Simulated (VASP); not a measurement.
# Ag3SnSe (Pm-3m) in VASP: notebook

Runs on Ag3SnSe. Level: PBE. Tasks: single point.

Everything below comes from runs of VASP 6.6.1. Logs are shortened: lines on timing, memory, paths and dates and some standing lists are left out, and cuts for length are marked.

### Step 1. The cell of the first run

It takes space group Pm-3m (No. 221, cubic). The conventional cell has a = 4.903 Å, b = 4.903 Å, c = 4.903 Å, α = 90.00°, β = 90.00°, γ = 90.00°. Ag (site symmetry 4/mmm) has 2 Se at 2.45 Å within 3.2 Å. Sn (site symmetry m-3m) has 12 Ag at 3.47 Å and 8 Se at 4.25 Å within 4.6 Å. Se (site symmetry m-3m) has 6 Ag at 2.45 Å within 3.2 Å.

The cell was generated, and may not be a known phase.

### Step 2. Single point, PBE, collinear spin

INCAR

```
SYSTEM = Ag3SnSe
PREC = Accurate
ENCUT = 500
EDIFF = 1E-6
ISMEAR = 0
SIGMA = 0.1
LREAL = .FALSE.
LASPH = .TRUE.
NELM = 200
ALGO = Normal
ISIF = 2
LWAVE = .FALSE.
LCHARG = .TRUE.
ISPIN = 2
MAGMOM = 1 1 1 0 0
LORBIT = 11
LMAXMIX = 4
GGA = PE
LELF = .TRUE.
LVHAR = .TRUE.
NBANDS = 38
GGA_COMPAT = .FALSE.
```

KPOINTS

```
Automatic mesh
0
G
  4 4 4
  0 0 0
```

POSCAR

```
Ag3SnSe
1.0
    4.9025881400      0.0000000000      0.0000000000
    0.0000000000      4.9025881400      0.0000000000
    0.0000000000      0.0000000000      4.9025881400
Ag Sn Se
3 1 1
Direct
    0.5000000000      0.0000000000      0.5000000000
    0.0000000000      0.5000000000      0.5000000000
    0.5000000000      0.5000000000      0.0000000000
    0.0000000000      0.0000000000      0.0000000000
    0.5000000000      0.5000000000      0.5000000000
```

Potentials or basis: VASP PAW PBE potentials, release 64 (Ag, Sn_d, Se).

Command:

```sh
cat potpaw_PBE.64/Ag/POTCAR potpaw_PBE.64/Sn_d/POTCAR potpaw_PBE.64/Se/POTCAR > POTCAR
mpirun -np 1 vasp_std > vasp.out
```

OUTCAR:

```text
SYSTEM = Ag3SnSe
   PREC = Accurate
   ENCUT = 500
   EDIFF = 1E-6
   ISMEAR = 0
   LREAL = .FALSE.
   LASPH = .TRUE.
   NELM = 200
   ISIF = 2
   ISPIN = 2
   LORBIT = 11
   GGA = PE

 ion  position               nearest neighbor table
   1  0.500  0.000  0.500-   5 2.45   5 2.45   4 3.47   2 3.47   3 3.47   4 3.47   2 3.47   3 3.47
                             3 3.47   3 3.47   2 3.47   4 3.47   4 3.47   2 3.47
   2  0.000  0.500  0.500-   5 2.45   5 2.45   4 3.47   1 3.47   3 3.47   4 3.47   1 3.47   4 3.47
                             4 3.47   1 3.47   3 3.47   3 3.47   3 3.47   1 3.47
   3  0.500  0.500  0.000-   5 2.45   5 2.45   4 3.47   1 3.47   1 3.47   2 3.47   2 3.47   1 3.47
                             4 3.47   1 3.47   2 3.47   4 3.47   2 3.47   4 3.47
   4  0.000  0.000  0.000-   1 3.47   2 3.47   3 3.47   1 3.47   2 3.47   2 3.47   3 3.47   2 3.47
                             1 3.47   3 3.47   1 3.47   3 3.47
   5  0.500  0.500  0.500-   1 2.45   2 2.45   3 2.45   3 2.45   1 2.45   2 2.45

  LATTYP: Found a simple cubic cell.
 ALAT       =     4.9025881400

  Lattice vectors:

 A1 = (   4.9025881400,   0.0000000000,   0.0000000000)
 A2 = (   0.0000000000,   4.9025881400,   0.0000000000)
 A3 = (   0.0000000000,   0.0000000000,   4.9025881400)

Analysis of symmetry for initial positions (statically):
=====================================================================
 Subroutine PRICEL returns:
 Original cell was already a primitive cell.

 Routine SETGRP: Setting up the symmetry group for a
 simple cubic supercell.

 Subroutine GETGRP returns: Found 48 space group operations
 (whereof 48 operations were pure point group operations)
 out of a pool of 48 trial point group operations.

The static configuration has the point symmetry O_h .

Analysis of symmetry for dynamics (positions and initial velocities):
=====================================================================
 Subroutine PRICEL returns:
 Original cell was already a primitive cell.

 Routine SETGRP: Setting up the symmetry group for a
 simple cubic supercell.

 Subroutine GETGRP returns: Found 48 space group operations
 (whereof 48 operations were pure point group operations)
 out of a pool of 48 trial point group operations.

The dynamic configuration has the point symmetry O_h .

Analysis of structural, dynamic, and magnetic symmetry:
=====================================================================
 Subroutine PRICEL returns:
 Original cell was already a primitive cell.

 Routine SETGRP: Setting up the symmetry group for a
 simple cubic supercell.

 Subroutine GETGRP returns: Found 48 space group operations
 (whereof 48 operations were pure point group operations)
 out of a pool of 48 trial point group operations.

[... 131 lines left out ...]

 number of electron      52.9999998 magnetization       0.0005089

 Free energy of the ion-electron system (eV)
  ---------------------------------------------------
  ext. energy  EPLUGINS =         0.00000000
  ---------------------------------------------------
  free energy    TOTEN  =       -13.48284530 eV

  energy without entropy =      -13.47798063  energy(sigma->0) =      -13.48041297

 E-fermi :   6.4093     XC(G=0): -10.2955

 val. band max:        6.3350646766   @ k =   0.5000   0.5000   0.0000
 cond. band min:       6.5828877175   @ k =   0.0000   0.0000   0.0000
 fundamental gap:      0.2478230409
 Fermi energy:         6.4093219178

 spin component 1

 k-point     1 :       0.0000    0.0000    0.0000
  band No.  band energies     occupation
      1     -15.4299      1.00000
      2     -15.4299      1.00000
      3     -15.4299      1.00000
      4     -15.4282      1.00000
      5     -15.4282      1.00000
      6      -9.0740      1.00000
[... 399 lines left out ...]
     37      13.8682      0.00000
     38      16.6455      0.00000
 Fermi energy:         6.4093219178

 spin component 2

 k-point     1 :       0.0000    0.0000    0.0000
  band No.  band energies     occupation
      1     -15.4299      1.00000
      2     -15.4299      1.00000
      3     -15.4299      1.00000
      4     -15.4282      1.00000
      5     -15.4282      1.00000
      6      -9.0740      1.00000
[... 399 lines left out ...]
     37      13.8682      0.00000
     38      16.6459      0.00000

------------------------ aborting loop because EDIFF is reached ----------------------------------------

  FORCE on cell =-STRESS in cart. coord.  units (eV):
  Direction    XX          YY          ZZ          XY          YZ          ZX
  --------------------------------------------------------------------------------------
  -------------------------------------------------------------------------------------
  Total        4.3407086      4.3407086      4.3407086     -0.0000000     -0.0000000      0.0000000
  in kB       59.0194260     59.0194260     59.0194260     -0.0000000     -0.0000000      0.0000000
  external PRESSURE =      59.0194260 kB  Pullay stress =       0.0000000 kB

 VOLUME and BASIS-vectors are now :
 -----------------------------------------------------------------------------
  energy-cutoff  :      500.00
  volume of cell :      117.84
      direct lattice vectors                 reciprocal lattice vectors
     4.902588140  0.000000000  0.000000000     0.203973895  0.000000000  0.000000000
     0.000000000  4.902588140  0.000000000     0.000000000  0.203973895  0.000000000
     0.000000000  0.000000000  4.902588140     0.000000000  0.000000000  0.203973895

 POSITION                                       TOTAL-FORCE (eV/Angst)
 -----------------------------------------------------------------------------------
      2.45129      0.00000      2.45129         0.000000      0.000000      0.000000
      0.00000      2.45129      2.45129         0.000000      0.000000      0.000000
      2.45129      2.45129      0.00000         0.000000      0.000000      0.000000
      0.00000      0.00000      0.00000         0.000000      0.000000      0.000000
      2.45129      2.45129      2.45129         0.000000      0.000000      0.000000
 -----------------------------------------------------------------------------------
    total drift:                                0.000000      0.000000      0.000000

  FREE ENERGIE OF THE ION-ELECTRON SYSTEM (eV)
  ---------------------------------------------------
  free  energy   TOTEN  =       -13.4828453025 eV

  energy  without entropy=      -13.4779806299  energy(sigma->0) =      -13.48041297

 total charge

# of ion       s       p       d       tot
------------------------------------------
    1        0.393   0.258   9.220   9.871
    2        0.393   0.258   9.220   9.871
    3        0.393   0.258   9.220   9.871
    4        1.316   0.756   9.942  12.014
    5        1.476   2.379   0.103   3.957
--------------------------------------------------
tot          3.971   3.910  37.704  45.585

 magnetization (x)

# of ion       s       p       d       tot
------------------------------------------
    1        0.000   0.000  -0.000  -0.000
    2        0.000   0.000  -0.000  -0.000
    3        0.000   0.000  -0.000  -0.000
    4       -0.000  -0.000   0.000  -0.000
    5       -0.000  -0.000   0.000  -0.000
--------------------------------------------------
tot         -0.000  -0.000  -0.000  -0.000
```

OSZICAR:

```text
N       E                     dE             d eps       ncg     rms          rms(c)
DAV:   1     0.457123728612E+03    0.45712E+03   -0.24119E+04  1626   0.157E+03
DAV:   2     0.322925243236E+02   -0.42483E+03   -0.40312E+03  1520   0.448E+02
DAV:   3    -0.122793137245E+02   -0.44572E+02   -0.43669E+02  1734   0.118E+02
DAV:   4    -0.138685465285E+02   -0.15892E+01   -0.15860E+01  1724   0.224E+01
DAV:   5    -0.139066934486E+02   -0.38147E-01   -0.38145E-01  1900   0.359E+00    0.143E+01
DAV:   6    -0.134697041044E+02    0.43699E+00   -0.31940E+00  1658   0.128E+01    0.944E+00
DAV:   7    -0.134960543739E+02   -0.26350E-01   -0.34480E-01  1690   0.304E+00    0.520E+00
DAV:   8    -0.134863548597E+02    0.96995E-02   -0.25674E-02  1684   0.952E-01    0.194E+00
DAV:   9    -0.134827073742E+02    0.36475E-02   -0.40934E-03  1682   0.387E-01    0.246E-01
DAV:  10    -0.134827943488E+02   -0.86975E-04   -0.96439E-04  1710   0.206E-01    0.854E-02
DAV:  11    -0.134828315399E+02   -0.37191E-04   -0.12236E-04  1720   0.697E-02    0.449E-02
DAV:  12    -0.134828453737E+02   -0.13834E-04   -0.12230E-05  1748   0.251E-02    0.192E-02
DAV:  13    -0.134828453025E+02    0.71223E-07   -0.13558E-06  1282   0.843E-03
   1 F= -.13482845E+02 E0= -.13480413E+02  d E =-.486467E-02  mag=    -0.0001
```

stdout:

```text
POSCAR found type information on POSCAR AgSnSe
 POSCAR found :  3 types and       5 ions
 scaLAPACK will be used
 LDA part: xc-table for (Slater+PW92), standard interpolation
 POSCAR, INCAR and KPOINTS ok, starting setup
 FFT: planning ... GRIDC
 FFT: planning ... GRID_SOFT
 FFT: planning ... GRID
 WAVECAR not read
 entering main loop
```

Wall time 65 s (1 thread of Intel Xeon (Emerald Rapids), shared host); peak memory 0.27 GiB.

Results:

- Free energy: -13.4828 eV
- Pressure: 5.9 GPa
- Net moment: 0.00 μB per cell
- Valence electrons inside the program's atomic spheres: Ag 9.87; Sn 12.01; Se 3.96

Caveat: the cell stands under pressure; spin-orbit coupling is left out, which moves the levels of the heavy elements.

### Step 3. Single point, PBE, collinear spin

This run uses another cell than the first one, of 25.98 Å³/atom.

INCAR

```
SYSTEM = Ag3SnSe
  PREC = Accurate
  ENCUT = 500
  EDIFF = 1E-6
  ISMEAR = 0
  SIGMA = 0.1
  LREAL = .False.
  LASPH = .True.
  NELM = 200
  ALGO = Normal
  ISIF = 2
  LWAVE = .False.
  LCHARG = .False.
  ISPIN = 2
  MAGMOM = 1 1 1 0 0
  LORBIT = 11
  LMAXMIX = 4
  GGA = PE
  NBANDS = 38
  GGA_COMPAT = .False.
```

KPOINTS

```
Automatic mesh
0
Gamma
  4 4 4
  0 0 0
```

POSCAR: that of step 2 with these lines changed.

```diff
@@ -2,5 +2,5 @@
 1.0
-    4.9025881400      0.0000000000      0.0000000000
-    0.0000000000      4.9025881400      0.0000000000
-    0.0000000000      0.0000000000      4.9025881400
+    5.0642390823      0.0000000000      0.0000000000
+    0.0000000000      5.0642390823      0.0000000000
+    0.0000000000      0.0000000000      5.0642390823
 Ag Sn Se
```

Potentials or basis: VASP PAW PBE potentials, release 64 (Ag, Sn_d, Se).

Command:

```sh
cat potpaw_PBE.64/Ag/POTCAR potpaw_PBE.64/Sn_d/POTCAR potpaw_PBE.64/Se/POTCAR > POTCAR
mpirun -np 1 vasp_std > vasp.out
```

Wall time 92 s (1 thread of Intel Xeon (Emerald Rapids), shared host); peak memory 0.32 GiB.

The run converged. Its results:

| Property | Result |
| --- | --- |
| Free energy | -13.6901 eV |
| Pressure | 0.1 GPa |
| Net moment | 0.00 μB per cell |
| Valence electrons inside the program's atomic spheres | Ag 9.80; Sn 11.98; Se 3.87 |

Levels at points of the mesh, in eV from the Fermi level:
Spin up:
| k point | band 22 | band 23 | band 24 | band 25 | band 26 | band 27 | band 28 | band 29 | band 30 | band 31 |
| --- | --- | --- | --- | --- | --- | --- | --- | --- | --- | --- |
| (0.00, 0.00, 0.00) | -4.05 | -4.05 | -3.96 | -3.43 | 0.27 | 0.27 | 0.27 | 0.52 | 0.82 | 0.82 |
| (0.50, 0.00, 0.00) | -4.05 | -3.02 | -3.02 | -2.61 | -1.92 | 0.51 | 0.51 | 1.26 | 3.42 | 4.23 |
| (0.50, 0.50, 0.00) | -4.11 | -3.25 | -3.25 | -2.38 | -0.05 | 0.67 | 0.67 | 1.35 | 1.79 | 3.61 |
| (0.50, 0.50, 0.50) | -3.87 | -2.20 | -2.20 | -2.20 | -1.90 | -1.90 | -1.90 | 4.62 | 4.62 | 4.62 |
Spin down:
```csv
k point,band 22,band 23,band 24,band 25,band 26,band 27,band 28,band 29,band 30,band 31
"(0.00, 0.00, 0.00)",-4.05,-4.05,-3.96,-3.43,0.27,0.27,0.27,0.52,0.82,0.82
"(0.50, 0.00, 0.00)",-4.05,-3.02,-3.02,-2.61,-1.92,0.51,0.51,1.26,3.42,4.23
"(0.50, 0.50, 0.00)",-4.11,-3.25,-3.25,-2.38,-0.05,0.67,0.67,1.35,1.79,3.61
"(0.50, 0.50, 0.50)",-3.87,-2.20,-2.20,-2.20,-1.90,-1.90,-1.90,4.62,4.62,4.62
```

Caveat: spin-orbit coupling is left out, which moves the levels of the heavy elements.
